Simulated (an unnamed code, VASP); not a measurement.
# Two plane-wave programs on Cu

```
Cu
1.0
     0.00000    1.75981    1.75981
     1.75981    0.00000    1.75981
     1.75981    1.75981    0.00000
Cu
1
Cartesian
  0.0000 0.0000 0.0000
```

Alike in both runs: task relaxation of cell and atoms; functional LDA; k mesh 18 × 18 × 18; occupations gaussian, width 0.1 eV; no spin polarisation.

|  | VASP | unnamed code |
| --- | --- | --- |
| version | VASP 6.6.1 | unnamed code |
| potentials or method | VASP PAW LDA potentials, release 64 (Cu), cutoff 600 eV | scalar-relativistic, plane waves, PAW |
| valence electrons in the cell | 11 | 19 |

The unnamed code gave:

```
gap on the k mesh at the Fermi level, each at its own relaxed structure (eV) : none
relaxed volume (Å³/atom)                                                     : 10.89
relaxed cell length with the largest relative difference (Å)                 : 2.488
```

**Question.** Estimate VASP's values.

**Answer.** gap on the k mesh at the Fermi level, each at its own relaxed structure (eV): none; relaxed volume (Å³/atom): 10.95; relaxed cell length with the largest relative difference (Å): 2.493.

LDA's correlation is that of Perdew and Zunger in VASP and of Perdew and Wang (1992) in the unnamed code. A gap of «none» marks a metal or a gap that the smearing closes. VASP's potentials hold 11 valence electrons a cell and the unnamed code's 19, so a difference there can come from the potentials and not from the codes.

Cost of the runs:

|  | VASP | unnamed code |
| --- | --- | --- |
| wall time | not given | 2.2 s |
| run on | 1 core | 4 threads |
| processor | Intel Xeon 6975P-C | Arm Neoverse V2 |
| launch command | `mpirun -np 1 vasp_std > vasp.out` | `dft run input.yaml --threads 4 --pin off --max-ram 10240MiB --backend cpu --events-out ev --progress --plain --runs-dir out` |

Each run was timed once on a shared host, so it is rough. The unnamed code's time covers its whole relaxation, of 4 steps. The unnamed code was a development build. These times show the scale of the cost.
